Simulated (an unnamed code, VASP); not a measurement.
## Sc in VASP and in the unnamed code

File INCAR:

```
  PREC = Accurate
  ENCUT = 520
  EDIFF = 1E-6
  ISMEAR = -1
  SIGMA = 0.1
  LREAL = F
  LASPH = T
  NELM = 80
  ALGO = Normal
  ISIF = 2
  LWAVE = F
  LCHARG = F
  GGA = PE
  NBANDS = 30
```

KPOINTS

```
regular mesh
0
Gamma
  12 12 4
```

The input POSCAR:

```
Sc
1.0
    3.3815457597      0.0000000000      0.0000000000
   -1.6907728799      2.9285045320      0.0000000000
    0.0000000000      0.0000000000     10.7931626099
Sc
4
Direct
    0.0000000000      1.0000000000      0.0000000000
    0.0000000000      1.0000000000      0.5000000000
    0.3333333333      0.6666666667      0.2500000000
    0.6666666667      0.3333333333      0.7500000000
```

Input for the unnamed code:

```yaml
crystal:
  lattice:
    - [3.3815457597, 0.0, 0.0]
    - [-1.6907728799, 2.928504532, 0.0]
    - [0.0, 0.0, 10.7931626099]
  atoms:
    - { symbol: Sc, position: [0.0, 1.0, 0.0] }
    - { symbol: Sc, position: [0.0, 1.0, 0.5] }
    - { symbol: Sc, position: [0.3333333333, 0.6666666667, 0.25] }
    - { symbol: Sc, position: [0.6666666667, 0.3333333333, 0.75] }
hamiltonian:
  xc: pbe
  pseudopotentials:
    kind: paw
    paw:
      Sc: "pseudopotentials/Sc.paw"
basis:
  ecutwfc: 420
  fft_grid_basis: typed
kpoints:
  mp_grid: { grid: [12, 12, 4], shift: [0, 0, 0] }
magnetization:
  spin_polarized: false
scf:
  occupations: { method: fermi_dirac, width: 0.1 }
  lower_state_search: "off"
output:
  stress: true
  write_density: true
  write_potential: true
  elf: true
  volumetric_format: npy
```

Alike in both runs: task single point; functional PBE; k mesh 12 × 12 × 4; occupations fermi-dirac, width 0.1 eV; no spin polarisation.

|  | VASP | unnamed code |
| --- | --- | --- |
| version | VASP 6.6.1 | unnamed code |
| potentials or method | VASP PAW PBE potentials, release 64 (Sc_sv) | plane waves (420 eV) with PAW, scalar-relativistic |
| plane-wave cutoff (eV) | 520 | 420 |
| valence electrons in the cell | 44 | 44 |

The unnamed code gave:

- pressure (GPa): -3.6

Estimate VASP's values.

pressure (GPa): -3.5.

Cost of the runs:

|  | VASP | unnamed code |
| --- | --- | --- |
| wall time | not given | 17 s |
| run on | 1 core | 1 thread |
| processor | AMD EPYC 9R45 (Zen 5) | Intel Xeon Platinum 8259CL (Skylake/Cascade Lake) |
| launch command | `mpirun -np 1 vasp_std > vasp.out` | `dft run input.yaml --threads 1 --pin off --max-ram 3584MiB --backend cpu --events-out ev --progress --plain --runs-dir out` |

Each time is that of a single run on a host shared with other jobs, which can slow it. A run may also have computed things that aren't shown. The unnamed code was a development build. These times show the scale of the cost.
